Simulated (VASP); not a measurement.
A run of VASP 6.6.1 is set up as follows.

File INCAR:

```
SYSTEM = BAs
PREC = Accurate
ENCUT = 500
EDIFF = 1E-8
ISMEAR = 0
SIGMA = 0.01
LREAL = .False.
LASPH = .True.
NELM = 120
ALGO = Normal
ISIF = 3
LWAVE = .False.
LCHARG = .True.
GGA = CA
NBANDS = 11
IBRION = 6
NFREE = 2
POTIM = 0.015
NSW = 1
GGA_COMPAT = .False.
```

The input KPOINTS:

```
Automatic mesh
0
Gamma
  10 10 10
  0 0 0
```

The input POSCAR:

```
BAs
1.0
    0.0000000000      2.3661934198      2.3661934198
    2.3661934198      0.0000000000      2.3661934198
    2.3661934198      2.3661934198      0.0000000000
B As
1 1
Direct
    0.0000000000      0.0000000000      0.0000000000
    0.2500000000      0.2500000000      0.2500000000
```

Potentials or basis: VASP PAW LDA potentials, release 64 (B, As).

Run with:

```console
$ cat potpaw_LDA.64/B/POTCAR potpaw_LDA.64/As/POTCAR > POTCAR
$ mpirun -np 1 vasp_std > vasp.out
```

(1) Predict the elastic constants C11, C12, C44.

(2) Predict the Voigt bulk modulus.

(3) What does it give for the highest phonon frequency at Γ, LO-TO splitting left out?

Answers

(1) 292, 80, 157 GPa.

(2) 150 GPa.

(3) 705 cm⁻¹.

Cost: the LDA elastic-constant run behind this (2 atoms in its input) took 4.6 min on one MPI rank of Intel Xeon 8481C. The host was shared with other jobs.
